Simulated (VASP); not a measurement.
The system is Zn3CuS4.

```xyz
8
Lattice="0.0000 4.4197 4.4197 4.4197 0.0000 4.4197 4.4197 4.4197 0.0000" Properties=species:S:1:pos:R:3 pbc="T T T"
Zn    4.4197    4.4197    4.4197
Zn    0.0000    0.0000    0.0000
Zn    2.2098    2.2098    2.2098
Cu    6.6295    6.6295    6.6295
S     7.7369    7.7369    7.7369
S     5.5222    5.5222    7.7369
S     5.5222    7.7369    5.5222
S     7.7369    5.5222    5.5222
```

The cell was generated, and may not be a known phase.

* Program: VASP 6.6.1
* Task: relaxation of cell and atoms
* Functional: PBE
* Potentials or basis: VASP PAW PBE potentials, release 64 (Zn, Cu, S)
* Cutoff: 600 eV
* k mesh: 3 × 3 × 3
* Occupations: gaussian, width 0.15 eV
* Spin: collinear spin
* Starting moments: [0.0, 0.0, 0.0, 1.0, 0.0, 0.0, 0.0, 0.0] μB

At the start: pressure 29.6 GPa; volume 21.58 Å³/atom.

How do energy, volume and symmetry change on relaxing?

Over 8 steps the energy falls by 709.1 meV/atom and the volume is 32.82 Å³/atom (+52.0 %); space group F-43m (No. 216, to 0.1 Å) before and after; moment 0.00 μB per cell.

Step by step:
| step | energy change (eV) | largest force (eV/Å) | pressure (GPa) | volume (Å³) |
| --- | --- | --- | --- | --- |
| 1 | 0.0000 | 1.9588 | 29.56 | 172.66 |
| 2 | -5.3295 | 0.7575 | -2.06 | 292.52 |
| 3 | -5.5904 | 0.8430 | 0.82 | 254.30 |
| 4 | -5.6013 | 0.8471 | 0.41 | 259.79 |
| 5 | -5.6003 | 0.8471 | 0.20 | 261.77 |
| 6 | -5.6674 | 0.0877 | -0.35 | 265.32 |
| 7 | -5.6675 | 0.0539 | -0.40 | 265.49 |
| 8 | -5.6726 | 0.0005 | -0.12 | 262.53 |

Final structure:
```
Zn Cu S
1.0
     0.00000    5.08220    5.08220
     5.08220    0.00000    5.08220
     5.08220    5.08220    0.00000
Zn Cu S
3 1 4
Cartesian
  5.0822 5.0822 5.0822
  0.0000 0.0000 0.0000
  2.5411 2.5411 2.5411
  7.6233 7.6233 7.6233
  8.8704 8.8704 8.8704
  6.3762 6.3762 8.8704
  6.3762 8.8704 6.3762
  8.8704 6.3762 6.3762
```

Caveat: the k points lie up to 0.36 Å⁻¹ apart in the final cell; the volume moved by over 15 % at a fixed basis, so the end points are rough.

Run time: the PBE cell relaxation behind this (8 atoms in its input) took 37 min of wall time on one MPI rank of Intel Xeon Platinum 8259CL (Skylake/Cascade Lake). Command: `mpirun -np 1 vasp_std > vasp.out`. The host was shared, so the time is rough.
